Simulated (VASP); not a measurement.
# NbAg3Te3 (R-3m) in VASP: notebook

The runs below take NbAg3Te3 through single point, with PBE.

Program: VASP 6.6.1. These are calculated values, not measurements. Logs are shortened: lines on timing, memory, paths and dates and some standing lists are left out, and cuts for length are marked.

## 1. The cell of the first run

The structure is trigonal, space group R-3m (No. 166). The conventional cell has a = 6.751 Å, b = 6.751 Å, c = 13.132 Å, α = 90.00°, β = 90.00°, γ = 120.00°. Within 3.9 Å of Nb (site symmetry -3m) lie 6 Te at 2.93 Å and 6 Ag at 3.38 Å. Ag (site symmetry 2/m) has 4 Te at 2.93 Å and 2 Nb at 3.38 Å and 4 Ag at 3.38 Å within 3.9 Å. Te (site symmetry 2/m) has 4 Ag at 2.93 Å and 2 Nb at 2.93 Å and 4 Te at 3.38 Å within 3.9 Å.

The cell was generated, and may not be a known phase.

## 2. Single point, PBE

The input, INCAR:

```
  ALGO = Normal
  EDIFF = 1E-6
  ENCUT = 500
  GGA = PE
  GGA_COMPAT = F
  ISIF = 2
  ISMEAR = 0
  LASPH = T
  LCHARG = T
  LELF = T
  LREAL = F
  LVHAR = T
  LWAVE = F
  NBANDS = 41
  NELM = 120
  PREC = Accurate
  SIGMA = 0.2
```

The input, KPOINTS:

```
k-points
0
Gamma
  3 3 3
```

The input, POSCAR:

```
NbAg3Te3
1.0
    3.3756809081      1.9489502823      4.3773274023
   -3.3756809081      1.9489502823      4.3773274023
    0.0000000000     -3.8979005606      4.3773274041
Nb Ag Te
1 3 3
Direct
    0.0000000000      0.0000000000      0.0000000000
    0.0000000000      0.5000000000      0.5000000000
    0.5000000000      0.5000000000      0.0000000000
    0.5000000000      0.0000000000      0.5000000000
    0.5000000000      0.0000000000      0.0000000000
    0.0000000000      0.0000000000      0.5000000000
    0.0000000000      0.5000000000      0.0000000000
```

Potentials or basis: VASP PAW PBE potentials, release 64 (Nb_sv, Ag, Te).

The run is started by

```bash
$ cat potpaw_PBE.64/Nb_sv/POTCAR potpaw_PBE.64/Ag/POTCAR potpaw_PBE.64/Te/POTCAR > POTCAR
$ mpirun -np 1 vasp_std > vasp.out
```

OUTCAR:

```text
EDIFF = 1E-6
   ENCUT = 500
   GGA = PE
   ISIF = 2
   ISMEAR = 0
   LASPH = T
   LREAL = F
   NELM = 120
   PREC = Accurate

 ion  position               nearest neighbor table
   1  0.000  0.000  0.000-   6 2.93   6 2.93   7 2.93   5 2.93   7 2.93   5 2.93
   2  0.000  0.500  0.500-   7 2.93   7 2.93   6 2.93   6 2.93   3 3.38   3 3.38   4 3.38   4 3.38

   3  0.500  0.500  0.000-   5 2.93   7 2.93   5 2.93   7 2.93   4 3.38   2 3.38   2 3.38   4 3.38

   4  0.500  0.000  0.500-   5 2.93   5 2.93   6 2.93   6 2.93   3 3.38   3 3.38   2 3.38   2 3.38

   5  0.500  0.000  0.000-   4 2.93   4 2.93   1 2.93   3 2.93   3 2.93   1 2.93   6 3.38   6 3.38
                             7 3.38   7 3.38
   6  0.000  0.000  0.500-   1 2.93   1 2.93   4 2.93   2 2.93   2 2.93   4 2.93   5 3.38   7 3.38
                             7 3.38   5 3.38
   7  0.000  0.500  0.000-   2 2.93   2 2.93   3 2.93   1 2.93   1 2.93   3 2.93   6 3.38   6 3.38
                             5 3.38   5 3.38

  LATTYP: Found a trigonal (rhomboedric) cell.
 ALAT       =     5.8612817696
 COS(alpha) =     0.3366120614

  Lattice vectors:

 A1 = (   3.3756809081,   1.9489502823,   4.3773274023)
 A2 = (  -3.3756809081,   1.9489502823,   4.3773274023)
 A3 = (   0.0000000000,  -3.8979005606,   4.3773274041)

Analysis of symmetry for initial positions (statically):
=====================================================================
 Subroutine PRICEL returns:
 Original cell was already a primitive cell.

 Routine SETGRP: Setting up the symmetry group for a
 trigonal (rhombohedral) supercell.

 Subroutine GETGRP returns: Found 12 space group operations
 (whereof 12 operations were pure point group operations)
 out of a pool of 12 trial point group operations.

The static configuration has the point symmetry D_3d.

Analysis of symmetry for dynamics (positions and initial velocities):
=====================================================================
 Subroutine PRICEL returns:
 Original cell was already a primitive cell.

 Routine SETGRP: Setting up the symmetry group for a
 trigonal (rhombohedral) supercell.

 Subroutine GETGRP returns: Found 12 space group operations
 (whereof 12 operations were pure point group operations)
 out of a pool of 12 trial point group operations.

The dynamic configuration has the point symmetry D_3d.

 Subroutine INISYM returns: Found 12 space group operations
 (whereof 12 operations are pure point group operations),
 and found     1 'primitive' translations
[... 90 lines left out ...]
   IBRION =     -1    ionic relax: 0-MD 1-quasi-New 2-CG
   NFREE  =      0    steps in history (QN), initial steepest desc. (CG)
   ISIF   =      2    stress and relaxation
   ISYM   =      2    0-nonsym 1-usesym 2-fastsym
   POTIM  = 0.5000    time-step for ionic-motion
   TEBEG  =    0.0;   TEEND  =   0.0 temperature during run
   PSTRESS=    0.0 pullay stress
   NELECT =      64.0000    total number of electrons
   NUPDOWN=      -1.0000    fix difference up-down
   EMIN   =  10.00;   EMAX   =-10.00  energy-range for DOS
   EFERMI =   0.00;   METHOD = LEGACY
   ISMEAR =     0;   SIGMA  =   0.20  broadening in eV -4-tet -1-fermi 0-gaus
   EFERMI_NEDOS =   21; number of points for ismear=-14 and -15
   IALGO  =     38    algorithm
   IMIX   =      4    mixing-type and parameters
     AMIX     =   0.40;   BMIX     =  1.00
     AMIX_MAG =   1.60;   BMIX_MAG =  1.00
  volume/ion in A,a.u.               =      24.68       166.58
  Fermi-wavevector in a.u.,A,eV,Ry     =   1.175693  2.221738 18.806715  1.382255
  Thomas-Fermi vector in A             =   2.312070
   LORBIT       =      0    0 simple, 1 ext, 2 COOP (PROOUT), +10 PAW based schemes
   GGA     = PE    functional components
   LHFCALC =     F    Hartree Fock is set to
   AEXX    =    0.0000 exact exchange contribution
   IVDW    =     0    specifies the selected vdW correction
   LEPSILON=     F    determine dielectric tensor
   LRPA    =     F    only Hartree local field effects (RPA)
 non-spin polarized calculation
 Gauss-broadening in eV      SIGMA  =   0.20
  energy-cutoff  :      500.00
  volume of cell :      172.79
 maximum number of plane-waves:      4419
 NGX is ok and might be reduce to    48

 number of electron      64.0000005 magnetization

 Free energy of the ion-electron system (eV)
  ---------------------------------------------------
  ext. energy  EPLUGINS =         0.00000000
  ---------------------------------------------------
  free energy    TOTEN  =       -25.97222062 eV

  energy without entropy =      -25.88699659  energy(sigma->0) =      -25.92960861

 E-fermi :   7.5710     XC(G=0): -10.3213

 val. band max:        7.5566794628   @ k =   0.3333  -0.0000   0.0000
 cond. band min:       7.6236408964   @ k =  -0.3333   0.3333   0.3333
 fundamental gap:      0.0669614336
 Fermi energy:         7.5710053755

 k-point     1 :       0.0000    0.0000    0.0000
  band No.  band energies     occupation
      1     -48.1347      2.00000
      2     -24.2392      2.00000
      3     -24.1945      2.00000
      4     -24.1945      2.00000
      5      -5.7736      2.00000
      6      -3.8147      2.00000
[... 253 lines left out ...]
     40      11.6169      0.00000
     41      12.4276      0.00000

------------------------ aborting loop because EDIFF is reached ----------------------------------------

  FORCE on cell =-STRESS in cart. coord.  units (eV):
  Direction    XX          YY          ZZ          XY          YZ          ZX
  --------------------------------------------------------------------------------------
  -------------------------------------------------------------------------------------
  Total        0.0803839      0.0803839     -0.7532388      0.0000000     -0.0000000      0.0000000
  in kB        0.7453448      0.7453448     -6.9842668      0.0000000     -0.0000000      0.0000000
  external PRESSURE =      -1.8311924 kB  Pullay stress =       0.0000000 kB

 VOLUME and BASIS-vectors are now :
 -----------------------------------------------------------------------------
  energy-cutoff  :      500.00
  volume of cell :      172.79
      direct lattice vectors                 reciprocal lattice vectors
     3.375680908  1.948950282  4.377327402     0.148118265  0.085516120  0.076149966
    -3.375680908  1.948950282  4.377327402    -0.148118265  0.085516120  0.076149966
     0.000000000 -3.897900561  4.377327404     0.000000000 -0.171032241  0.076149966

 POSITION                                       TOTAL-FORCE (eV/Angst)
 -----------------------------------------------------------------------------------
      0.00000      0.00000      0.00000         0.000000      0.000000     -0.000000
     -1.68784     -0.97448      4.37733         0.000000      0.000000      0.000000
      0.00000      1.94895      4.37733        -0.000000      0.000000     -0.000000
      1.68784     -0.97448      4.37733        -0.000000     -0.000000      0.000000
      1.68784      0.97448      2.18866         0.000000      0.000000     -0.000000
      0.00000     -1.94895      2.18866         0.000000     -0.000000     -0.000000
     -1.68784      0.97448      2.18866         0.000000      0.000000      0.000000
 -----------------------------------------------------------------------------------
    total drift:                                0.000000      0.000000     -0.000000

  FREE ENERGIE OF THE ION-ELECTRON SYSTEM (eV)
  ---------------------------------------------------
  free  energy   TOTEN  =       -25.9722206222 eV

  energy  without entropy=      -25.8869965900  energy(sigma->0) =      -25.92960861
```

OSZICAR:

```text
N       E                     dE             d eps       ncg     rms          rms(c)
DAV:   1     0.429761886647E+03    0.42976E+03   -0.28991E+04   492   0.139E+03
DAV:   2     0.722486366033E+00   -0.42904E+03   -0.41097E+03   559   0.347E+02
DAV:   3    -0.259053074604E+02   -0.26628E+02   -0.25598E+02   704   0.818E+01
DAV:   4    -0.272126155274E+02   -0.13073E+01   -0.12885E+01   736   0.167E+01
DAV:   5    -0.272636873953E+02   -0.51072E-01   -0.50961E-01   670   0.276E+00    0.166E+01
DAV:   6    -0.263394244601E+02    0.92426E+00   -0.86526E+00   688   0.174E+01    0.103E+01
DAV:   7    -0.262012630849E+02    0.13816E+00   -0.38875E+00   686   0.895E+00    0.746E+00
DAV:   8    -0.259745794668E+02    0.22668E+00   -0.60085E-01   672   0.496E+00    0.308E+00
DAV:   9    -0.259739694803E+02    0.60999E-03   -0.94423E-02   679   0.135E+00    0.530E-01
DAV:  10    -0.259719904387E+02    0.19790E-02   -0.88776E-03   605   0.589E-01    0.263E-01
DAV:  11    -0.259721803217E+02   -0.18988E-03   -0.22225E-03   607   0.234E-01    0.992E-02
DAV:  12    -0.259721949227E+02   -0.14601E-04   -0.11694E-04   662   0.620E-02    0.442E-02
DAV:  13    -0.259722202462E+02   -0.25324E-04   -0.48714E-05   519   0.389E-02    0.172E-02
DAV:  14    -0.259722206222E+02   -0.37600E-06   -0.33687E-06   494   0.857E-03
   1 F= -.25972221E+02 E0= -.25929609E+02  d E =-.852240E-01
```

stdout:

```text
POSCAR found type information on POSCAR NbAgTe
 POSCAR found :  3 types and       7 ions
 scaLAPACK will be used
 LDA part: xc-table for (Slater+PW92), standard interpolation
 POSCAR, INCAR and KPOINTS ok, starting setup
 FFT: planning ... GRIDC
 FFT: planning ... GRID_SOFT
 FFT: planning ... GRID
 WAVECAR not read
 entering main loop
```

Run time: 1.8 min. Hardware: 1 thread of Intel Xeon 8481C, shared host; peak memory 0.34 GiB.

What came out:

* Free energy: -25.9722 eV
* Pressure: -0.2 GPa
* Band gap on the k mesh: zero (bands 32 and 33 overlap by 0.68 eV)

Caveat: the k points lie up to 0.39 Å⁻¹ apart, too coarse for converged energies and pressures of a metal; spin-orbit coupling is left out, which moves the levels of the heavy elements.

## 3. Single point, PBE

This run uses another cell than the first one, of 22.43 Å³/atom.

The input, INCAR:

```
SYSTEM = NbAg3Te3
PREC = Accurate ; ENCUT = 500
EDIFF = 1E-6 ; ISMEAR = 0
SIGMA = 0.2 ; LREAL = .FALSE.
LASPH = .TRUE. ; NELM = 120
ALGO = Normal ; ISIF = 2
LWAVE = .FALSE. ; LCHARG = .FALSE.
GGA = PE ; NBANDS = 41
GGA_COMPAT = .FALSE.
```

The input, KPOINTS:

```
Automatic mesh
0
G
  3 3 3
  0 0 0
```

The input, POSCAR:

```
NbAg3Te3
1.0
    2.7906752402      1.6111971011      5.8192987180
   -2.7906752402      1.6111971011      5.8192987180
    0.0000000000     -3.2223942022      5.8192987180
Nb Ag Te
1 3 3
Direct
    0.0000000000      0.0000000000      0.0000000000
    0.0000000000      0.0000000000      0.5000000000
    0.5000000000      0.0000000000      0.0000000000
    0.0000000000      0.5000000000      0.0000000000
    0.5000000000      0.5000000000      0.5000000000
    0.6828987099      0.6828987099      0.6828987099
    0.3171012901      0.3171012901      0.3171012901
```

Potentials or basis: VASP PAW PBE potentials, release 64 (Nb_sv, Ag, Te).

The run is started by

```bash
$ cat potpaw_PBE.64/Nb_sv/POTCAR potpaw_PBE.64/Ag/POTCAR potpaw_PBE.64/Te/POTCAR > POTCAR
$ mpirun -np 1 vasp_std > vasp.out
```

It took 78 s on 1 thread of Intel Xeon 8481C, shared host; peak memory 0.35 GiB.

Results (log left out):

```yaml
Free_energy: -25.9332 eV
Pressure: 0.1 GPa
Largest_force: 0.018 eV/Å
Band_gap_on_the_k_mesh: zero (bands 32 and 33 overlap by 0.44 eV)
```

Forces in eV/Å, atoms in the order of the input:
```
Nb   0.000  0.000  0.000
Ag   0.000  0.000  0.000
Ag   0.000  0.000  0.000
Ag   0.000  0.000  0.000
Te   0.000  0.000  0.000
Te   0.000  0.000  0.018
Te   0.000  0.000 -0.018
```

Stress tensor (GPa, compression positive):
```
-0.02  0.00  0.00
 0.00 -0.02  0.00
 0.00  0.00  0.24
```

Levels at points of the mesh, in eV from the Fermi level:
| k point | band 30 | band 31 | band 32 | band 33 | band 34 | band 35 | band 36 | band 37 |
| --- | --- | --- | --- | --- | --- | --- | --- | --- |
| (0.00, 0.00, 0.00) | -1.79 | -0.19 | -0.13 | -0.13 | 0.53 | 0.96 | 1.32 | 1.57 |

Caveat: the k points lie up to 0.45 Å⁻¹ apart; spin-orbit coupling is left out, which moves the levels of the heavy elements.

The gap in the log of VASP goes by the Fermi energy; the results here count the filled bands.